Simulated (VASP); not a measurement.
A run of VASP 6.6.1 is set up as follows.

The input INCAR:

```
SYSTEM = Li2RuN2
PREC     = Accurate       ! precision mode
ENCUT    = 520            ! plane-wave cutoff, eV
EDIFF    = 1E-6           ! SCF threshold, eV
ISMEAR   = 1              ! smearing method
SIGMA    = 0.15           ! smearing width, eV
LREAL    = .False.        ! projectors in reciprocal space
LASPH    = .True.         ! aspherical terms in the spheres
NELM     = 80             ! most SCF steps
ALGO     = Normal         ! electronic algorithm
ISIF     = 2              ! what is computed and relaxed
LWAVE    = .False.        ! write WAVECAR
LCHARG   = .True.         ! write CHGCAR
LELF     = .True.         ! ELF
LVHAR    = .True.       
NBANDS   = 23             ! bands
```

KPOINTS

```
Automatic mesh
0
Gamma
  8 8 4
  0 0 0
```

Contents of POSCAR:

```
Li2RuN2
1.0
    3.0595522585      0.0000000000      0.0000000000
   -1.5297761293      2.6496499801      0.0000000000
    0.0000000000      0.0000000000      5.0281473802
Li Ru N
2 1 2
Direct
    0.6666666667      0.3333333333      0.3642630261
    0.3333333333      0.6666666667      0.6357369739
    0.0000000000      0.0000000000      0.0000000000
    0.6666666667      0.3333333333      0.7824326731
    0.3333333333      0.6666666667      0.2175673269
```

Potentials or basis: VASP PAW LDA potentials, release 64 (Li_sv, Ru_pv, N).

Command:

```sh
$ cat potpaw_LDA.64/Li_sv/POTCAR potpaw_LDA.64/Ru_pv/POTCAR potpaw_LDA.64/N/POTCAR > POTCAR
$ mpirun -np 1 vasp_std > vasp.out
```

Q: What does it give for the band gap on the k mesh?

A: Zero (bands 15 and 16 overlap by 0.53 eV).

Q: What does it give for the largest force?

A: 0.026 eV/Å.

Forces in eV/Å, atoms in the order of the input:
```
Li   0.000  0.000  0.012
Li   0.000  0.000 -0.012
Ru   0.000  0.000  0.000
N    0.000  0.000 -0.026
N    0.000  0.000  0.026
```

The LDA single point behind this (5 atoms in its input) took 24 s of wall time on one MPI rank of Intel Xeon 8481C. The host was shared, so the time is rough.
